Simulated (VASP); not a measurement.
# Ga3As3N2 in VASP: single point with PBE+D3(BJ)

Aim: the single point of Ga3As3N2 with PBE+D3(BJ).

Everything below comes from runs of VASP 6.6.1. Logs are shortened: lines on timing, memory, paths and dates and some standing lists are left out, and cuts for length are marked.

### Step 1. The cell of the first run

The cell holds a slab with vacuum, 8 atoms: a = 4.014 Å, b = 5.676 Å, c = 22.885 Å, α = 90.00°, β = 90.00°, γ = 90.00°.

### Step 2. Single point, PBE+D3(BJ)

Contents of INCAR:

```
SYSTEM = Ga3As3N2
ALGO = Normal ; DIPOL = 0.5 0.5 0.331
EDIFF = 1E-7 ; ENCUT = 520
GGA = PE ; IDIPOL = 3
ISIF = 2 ; ISMEAR = 0
IVDW = 12 ; LASPH = .True.
LCHARG = .True. ; LDIPOL = .True.
LELF = .True. ; LREAL = .False.
LVACPOTAV = .True. ; LVHAR = .True.
LWAVE = .False. ; NBANDS = 42
NELM = 80 ; PREC = Accurate
SIGMA = 0.05
```

Contents of KPOINTS:

```
k-points
0
Gamma
  7 5 1
  0 0 0
```

Contents of POSCAR:

```
Ga3As3N2
1.0
    4.0137031116      0.0000000000      0.0000000000
    0.0000000000      5.6762333758      0.0000000000
    0.0000000000      0.0000000000     22.8852699092
Ga As N
3 3 2
Direct
    0.5000000000      0.5000000000      0.1747849169
    0.0000000000      0.0653835254      0.2732733389
    0.5000000000      0.4894639615      0.3292030243
    0.0000000000      0.2500000000      0.1747849169
    0.5000000000      0.8102208702      0.2554204538
    0.0000000000      0.2887573197      0.3664046761
    0.2500000000      1.0387573197      0.5149718555
    0.2500000000      1.0387573197      0.5630377077
```

Potentials or basis: VASP PAW PBE potentials, release 64 (Ga_d, As, N).

The run is started by

```bash
cat potpaw_PBE.64/Ga_d/POTCAR potpaw_PBE.64/As/POTCAR potpaw_PBE.64/N/POTCAR > POTCAR
mpirun -np 1 vasp_std > vasp.out
```

OUTCAR:

```text
SYSTEM = Ga3As3N2
   EDIFF = 1E-7
   ENCUT = 520
   GGA = PE
   ISIF = 2
   ISMEAR = 0
   IVDW = 12
   LASPH = .True.
   LREAL = .False.
   NELM = 80
   PREC = Accurate
 IVDW          = 12

 ion  position               nearest neighbor table
   1  0.500  0.500  0.175-   4 2.46   4 2.46   5 2.55
   2  0.000  0.065  0.273-   6 2.48   4 2.49   5 2.51   5 2.51
   3  0.500  0.489  0.329-   6 2.46   6 2.46   5 2.48
   4  0.000  0.250  0.175-   1 2.46   1 2.46   2 2.49
   5  0.500  0.810  0.255-   3 2.48   2 2.51   2 2.51   1 2.55
   6  0.000  0.289  0.366-   3 2.46   3 2.46   2 2.48
   7  0.250  0.039  0.515-   8 1.10
   8  0.250  0.039  0.563-   7 1.10

  LATTYP: Found a simple orthorhombic cell.
 ALAT       =     4.0137031116
 B/A-ratio  =     1.4142135624
 C/A-ratio  =     5.7017844302

  Lattice vectors:

 A1 = (   4.0137031116,   0.0000000000,   0.0000000000)
 A2 = (   0.0000000000,   5.6762333758,   0.0000000000)
 A3 = (   0.0000000000,   0.0000000000,  22.8852699092)

Analysis of symmetry for initial positions (statically):
=====================================================================
 Subroutine PRICEL returns:
 Original cell was already a primitive cell.

 Routine SETGRP: Setting up the symmetry group for a
 simple orthorhombic supercell.

 Subroutine GETGRP returns: Found  1 space group operations
 (whereof  1 operations were pure point group operations)
 out of a pool of  8 trial point group operations.

The static configuration has the point symmetry C_1 .

Analysis of symmetry for dynamics (positions and initial velocities):
=====================================================================
 Subroutine PRICEL returns:
 Original cell was already a primitive cell.

 Routine SETGRP: Setting up the symmetry group for a
 simple orthorhombic supercell.

 Subroutine GETGRP returns: Found  1 space group operations
 (whereof  1 operations were pure point group operations)
 out of a pool of  8 trial point group operations.

The dynamic configuration has the point symmetry C_1 .

 Subroutine INISYM returns: Found  1 space group operations
 (whereof  1 operations are pure point group operations),
 and found     1 'primitive' translations

----------------------------------------------------------------------------------------

                                     Primitive cell

  volume of cell :     521.3886

  direct lattice vectors                    reciprocal lattice vectors
     4.013703112  0.000000000  0.000000000     0.249146479  0.000000000  0.000000000
     0.000000000  5.676233376  0.000000000     0.000000000  0.176173165  0.000000000
     0.000000000  0.000000000 22.885269909     0.000000000  0.000000000  0.043696229

  length of vectors
     4.013703112  5.676233376 22.885269909     0.249146479  0.176173165  0.043696229

  position of ions in fractional coordinates (direct lattice)
     0.500000000  0.500000000  0.174784917
     0.000000000  0.065383525  0.273273339
     0.500000000  0.489463962  0.329203024
     0.000000000  0.250000000  0.174784917
     0.500000000  0.810220870  0.255420454
     0.000000000  0.288757320  0.366404676
     0.250000000  0.038757320  0.514971856
     0.250000000  0.038757320  0.563037708

  ion indices of the primitive-cell ions
   primitive index   ion index
                 1           1
                 2           2
                 3           3
                 4           4
                 5           5
                 6           6
                 7           7
                 8           8

----------------------------------------------------------------------------------------

 KPOINTS: k-points

Automatic generation of k-mesh.
 Grid dimensions read from file:
 generate k-points for:    7    5    1

 Generating k-lattice:

  Cartesian coordinates                     Fractional coordinates (reciprocal lattice)
     0.035592354  0.000000000  0.000000000     0.142857143  0.000000000  0.000000000
     0.000000000  0.035234633  0.000000000     0.000000000  0.200000000  0.000000000
     0.000000000  0.000000000  0.043696229     0.000000000  0.000000000  1.000000000

  Length of vectors
     0.035592354  0.035234633  0.043696229

  Shift w.r.t. Gamma in fractional coordinates (k-lattice)
     0.000000000  0.000000000  0.000000000

 Subroutine IBZKPT returns following result:
 ===========================================

 Found     18 irreducible k-points:

 Following reciprocal coordinates:
            Coordinates               Weight
  0.000000  0.000000  0.000000      1.000000
  0.142857  0.000000  0.000000      2.000000
  0.285714  0.000000  0.000000      2.000000
  0.428571  0.000000  0.000000      2.000000
  0.000000  0.200000  0.000000      2.000000
  0.142857  0.200000  0.000000      2.000000
[... 10 lines left out ...]
  0.428571  0.400000  0.000000      2.000000
  0.428571 -0.400000  0.000000      2.000000
   k-points           NKPTS =     18   k-points in BZ     NKDIM =     18   number of bands    NBANDS=     42
   number of dos      NEDOS =    301   number of ions     NIONS =      8
   total plane-waves  NPLWV = 226800
   dimension x,y,z NGX =    30 NGY =   42 NGZ =  180
   dimension x,y,z NGXF=    60 NGYF=   84 NGZF=  360
   ions per type =               3   3   2
   NGX,Y,Z   is equivalent  to a cutoff of  12.43, 12.30, 13.08 a.u.
   NGXF,Y,Z  is equivalent  to a cutoff of  24.85, 24.60, 26.15 a.u.
 SYSTEM =  Ga3As3N2
   PREC   = accura    normal or accurate (medium, high low for compatibility)
   ISTART =      0    job   : 0-new  1-cont  2-samecut
   ICHARG =      2    charge: 1-file 2-atom 10-const
   ISPIN  =      1    spin polarized calculation?
   LNONCOLLINEAR =      F non collinear calculations
   LSORBIT =      F    spin-orbit coupling
   LASPH  =      T    aspherical Exc in radial PAW
   ENCUT  =  520.0 eV  38.22 Ry    6.18 a.u.   7.46 10.55 42.55*2*pi/ulx,y,z
   NELM   =     80;   NELMIN=  2; NELMDL= -5     # of ELM steps
   EDIFF  = 0.1E-06   stopping-criterion for ELM
   LREAL  =      F    real-space projection
   EDIFFG = 0.1E-05   stopping-criterion for IOM
   NSW    =      0    number of steps for IOM
   IBRION =     -1    ionic relax: 0-MD 1-quasi-New 2-CG
   NFREE  =      0    steps in history (QN), initial steepest desc. (CG)
   ISIF   =      2    stress and relaxation
   ISYM   =      2    0-nonsym 1-usesym 2-fastsym
   POTIM  = 0.5000    time-step for ionic-motion
   TEBEG  =    0.0;   TEEND  =   0.0 temperature during run
   PSTRESS=    0.0 pullay stress
   NELECT =      64.0000    total number of electrons
   NUPDOWN=      -1.0000    fix difference up-down
   EMIN   =  10.00;   EMAX   =-10.00  energy-range for DOS
   EFERMI =   0.00;   METHOD = LEGACY
   ISMEAR =     0;   SIGMA  =   0.05  broadening in eV -4-tet -1-fermi 0-gaus
   EFERMI_NEDOS =   21; number of points for ismear=-14 and -15
   IALGO  =     38    algorithm
   IMIX   =      4    mixing-type and parameters
     AMIX     =   0.40;   BMIX     =  1.00
     AMIX_MAG =   1.60;   BMIX_MAG =  1.00
  volume/ion in A,a.u.               =      65.17       439.81
  Fermi-wavevector in a.u.,A,eV,Ry     =   0.813606  1.537493  9.006448  0.661955
  Thomas-Fermi vector in A             =   1.923362
   LORBIT       =      0    0 simple, 1 ext, 2 COOP (PROOUT), +10 PAW based schemes
   GGA     = PE    functional components
   LHFCALC =     F    Hartree Fock is set to
   AEXX    =    0.0000 exact exchange contribution
   IVDW    =    12    specifies the selected vdW correction
   LEPSILON=     F    determine dielectric tensor
   LRPA    =     F    only Hartree local field effects (RPA)
 non-spin polarized calculation
 Gauss-broadening in eV      SIGMA  =   0.05
  energy-cutoff  :      520.00
  volume of cell :      521.39
 maximum number of plane-waves:     14091
 NGX is ok and might be reduce to    30

 dipolmoment           0.000000      0.000000     -0.001484 electrons x Angstroem

 number of electron      64.0000015 magnetization

 dipolmoment           0.000000      0.000000      0.037010 electrons x Angstroem

 Free energy of the ion-electron system (eV)
  ---------------------------------------------------
  ext. energy  EPLUGINS =         0.00000000
  ---------------------------------------------------
  free energy    TOTEN  =       -39.38920447 eV

  energy without entropy =      -39.38920447  energy(sigma->0) =      -39.38920447

 E-fermi :  -2.0067     XC(G=0):  -3.8596

 val. band max:       -2.2049778694   @ k =   0.0000   0.0000   0.0000
 cond. band min:      -1.8049684967   @ k =   0.4286   0.0000   0.0000
 fundamental gap:      0.4000093727
 Fermi energy:        -2.0066969443

 k-point     1 :       0.0000    0.0000    0.0000
  band No.  band energies     occupation
      1     -25.8780      2.00000
      2     -17.1809      2.00000
      3     -17.1243      2.00000
      4     -17.1085      2.00000
      5     -17.0829      2.00000
      6     -17.0588      2.00000
[... 34 lines left out ...]
     41       2.1642      0.00000
     42       2.2466      0.00000

 k-point     2 :       0.1429    0.0000    0.0000
  band No.  band energies     occupation
      1     -25.8761      2.00000
      2     -17.1778      2.00000
      3     -17.1214      2.00000
      4     -17.1079      2.00000
      5     -17.0824      2.00000
      6     -17.0614      2.00000
[... 34 lines left out ...]
     41       1.9929      0.00000
     42       2.2987      0.00000

 k-point     3 :       0.2857    0.0000    0.0000
  band No.  band energies     occupation
      1     -25.8717      2.00000
      2     -17.1712      2.00000
      3     -17.1145      2.00000
      4     -17.1060      2.00000
      5     -17.0816      2.00000
      6     -17.0686      2.00000
[... 627 lines left out ...]
      4     -17.1032      2.00000
      5     -17.0846      2.00000
      6     -17.0768      2.00000
[... 34 lines left out ...]
     41       2.7974      0.00000
     42       3.1359      0.00000

 k-point    18 :       0.4286   -0.4000    0.0000
  band No.  band energies     occupation
      1     -25.8679      2.00000
      2     -17.1625      2.00000
      3     -17.1078      2.00000
      4     -17.1031      2.00000
      5     -17.0846      2.00000
      6     -17.0769      2.00000
[... 34 lines left out ...]
     41       2.8027      0.00000
     42       3.1276      0.00000

------------------------ aborting loop because EDIFF is reached ----------------------------------------

 Edisp (eV)   -1.25494

 E8    (eV) :    -0.5697

  FORCE on cell =-STRESS in cart. coord.  units (eV):
  Direction    XX          YY          ZZ          XY          YZ          ZX
  --------------------------------------------------------------------------------------
  -------------------------------------------------------------------------------------
  Total      -2.09156    -2.64545     2.36894    -0.02152    -0.09259     0.04825
  in kB      -6.42716    -8.12922     7.27953    -0.06613    -0.28452     0.14828
  external pressure =       -2.43 kB  Pullay stress =        0.00 kB

 VOLUME and BASIS-vectors are now :
 -----------------------------------------------------------------------------
  energy-cutoff  :      520.00
  volume of cell :      521.39
      direct lattice vectors                 reciprocal lattice vectors
     4.013703112  0.000000000  0.000000000     0.249146479  0.000000000  0.000000000
     0.000000000  5.676233376  0.000000000     0.000000000  0.176173165  0.000000000
     0.000000000  0.000000000 22.885269909     0.000000000  0.000000000  0.043696229

 POSITION                                       TOTAL-FORCE (eV/Angst)
 -----------------------------------------------------------------------------------
      2.00685      2.83812      4.00000        -0.000023     -0.311436      1.029472
      0.00000      0.37113      6.25393        -0.001156     -0.006403      0.012681
      2.00685      2.77831      7.53390         0.004876      0.002168     -0.000051
      0.00000      1.41906      4.00000         0.000328      0.318880     -1.061968
      2.00685      4.59900      5.84537        -0.002316      0.013997     -0.011869
      0.00000      1.63905      8.38527        -0.018670     -0.001382      0.037458
      1.00343      0.22000     11.78527         0.028076     -0.031675     -2.134090
      1.00343      0.22000     12.88527        -0.011115      0.015850      2.128367
 -----------------------------------------------------------------------------------
    total drift:                               -0.000007     -0.000408      0.000243

  FREE ENERGIE OF THE ION-ELECTRON SYSTEM (eV)
  ---------------------------------------------------
  free  energy   TOTEN  =       -40.6441441025 eV

  energy  without entropy=      -40.6441441022  energy(sigma->0) =      -40.64414410

 vacuum level on the upper side and lower side of the slab         2.726         2.432
```

Run time: 15 min. Hardware: 1 thread of Intel Xeon Platinum 8259CL at 2.50GHz (Skylake/Cascade Lake), shared host; peak memory 0.71 GiB.

What came out:

| Item | Value |
| --- | --- |
| Free energy | -40.6441 eV |
| Largest force | 2.135 eV/Å |
| Band gap on the k mesh | 0.40 eV (least direct gap 0.76 eV) |
| Dispersion energy per atom | -0.157 eV |

Forces in eV/Å, atoms in the order of the input:
```
Ga   0.000 -0.311  1.029
Ga  -0.001 -0.006  0.013
Ga   0.005  0.002  0.000
As   0.000  0.319 -1.062
As  -0.002  0.014 -0.012
As  -0.019 -0.001  0.037
N    0.028 -0.032 -2.134
N   -0.011  0.016  2.128
```

Levels at points of the mesh, in eV from the valence-band top:
| k point | band 28 | band 29 | band 30 | band 31 | band 32 | band 33 | band 34 | band 35 | band 36 | band 37 |
| --- | --- | --- | --- | --- | --- | --- | --- | --- | --- | --- |
| (0.00, 0.00, 0.00) | -1.98 | -1.32 | -0.89 | -0.85 | 0.00 | 0.76 | 1.63 | 2.29 | 2.71 | 2.96 |

Caveat: the standard files for N, O and F lose accuracy on very short bonds.
